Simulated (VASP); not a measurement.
Input of a VASP 6.6.1 run:

The input INCAR:

```
PREC = Accurate
ENCUT = 500
EDIFF = 1E-7
ISMEAR = -1
SIGMA = 0.1
LREAL = False
LASPH = True
NELM = 120
ALGO = Normal
ISIF = 3
LWAVE = False
LCHARG = False
GGA = PS
IBRION = 2
NSW = 80
EDIFFG = -0.03
PSTRESS = 200.0
GGA_COMPAT = False
NELMIN = 4
```

KPOINTS

```
regular mesh
0
Gamma
  8 8 8
```

POSCAR

```
Sr
1.0
    2.4150000000      2.4150000000      2.4150000000
   -2.4150000000      2.4150000000      2.4150000000
   -2.4150000000     -2.4150000000      2.4150000000
Sr
1
Direct
    0.0000000000      0.0000000000      0.0000000000
```

Potentials or basis: VASP PAW PBE potentials, release 64 (Sr_sv).

Launch:

```bash
$ cat potpaw_PBE.64/Sr_sv/POTCAR > POTCAR
$ mpirun -np 1 vasp_std > vasp.out
```

Question: Predict the space group after relaxing (to 0.1 Å).

Answer: Im-3m (No. 229).

Question: What does it give for the relaxed volume?

Answer: 27.63 Å³/atom.

Final structure:
```yaml
crystal:
  lattice:
    - [1.90439, 1.90439, 1.90439]
    - [-1.90439, 1.90439, 1.90439]
    - [-1.90439, -1.90439, 1.90439]
  atoms:
    - { symbol: Sr, position: [0.00000, 0.00000, 0.00000] }
```

Caveat: the cell is relaxed towards a set pressure, so the run minimises the enthalpy, not the energy; the volume moved by over 15 % at a fixed basis, so the end points are rough; the PAW data sets were made with another functional, which shifts forces and pressure a little.

Time and hardware: the PBEsol cell relaxation behind this took 60 s (wall time) on one MPI rank of Intel Xeon 8481C. The host was shared with other jobs.
